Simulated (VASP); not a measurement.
# ZrIBr: single point with PBE+D3(BJ)

The system is ZrIBr, a slab with vacuum.

```xyz
3
Lattice="3.6530 0.0000 0.0000 -1.8265 3.1636 0.0000 0.0000 0.0000 32.0000" Properties=species:S:1:pos:R:3 pbc="T T T"
Zr    0.0000    0.0000   16.0657
Br    0.0000    2.1091   17.8559
I     0.0000    2.1091   14.0784
```

* Program: VASP 6.6.1
* Task: single point
* Functional: PBE
* Dispersion: D3(BJ)
* Potentials or basis: VASP PAW PBE potentials, release 64 (Zr_sv, Br, I)
* Cutoff: 400 eV
* k mesh: 9 × 9 × 1
* Occupations: gaussian, width 0.02 eV
* Spin: no spin polarisation

```
Largest force              : 0.020 eV/Å
Band gap on the k mesh     : 0.82 eV (least direct gap 1.44 eV)
Dispersion energy per atom : -0.292 eV
```

Forces on the atoms (eV/Å):
```
Zr   0.000  0.000 -0.020
Br   0.000  0.000  0.014
I    0.000  0.000  0.007
```

Levels at points of the mesh, in eV from the valence-band top:
| k point | band 9 | band 10 | band 11 | band 12 | band 13 | band 14 | band 15 | band 16 | band 17 | band 18 |
| --- | --- | --- | --- | --- | --- | --- | --- | --- | --- | --- |
| (0.00, 0.00, 0.00) | -3.82 | -3.82 | -2.37 | -2.37 | -0.60 | 1.22 | 1.22 | 1.62 | 1.62 | 2.13 |

Wall time 74 s on 1 thread of Intel Xeon 8481C, on a shared host, peak memory 0.37 GiB.

Caveat: spin-orbit coupling is left out, which moves the levels of the heavy elements.
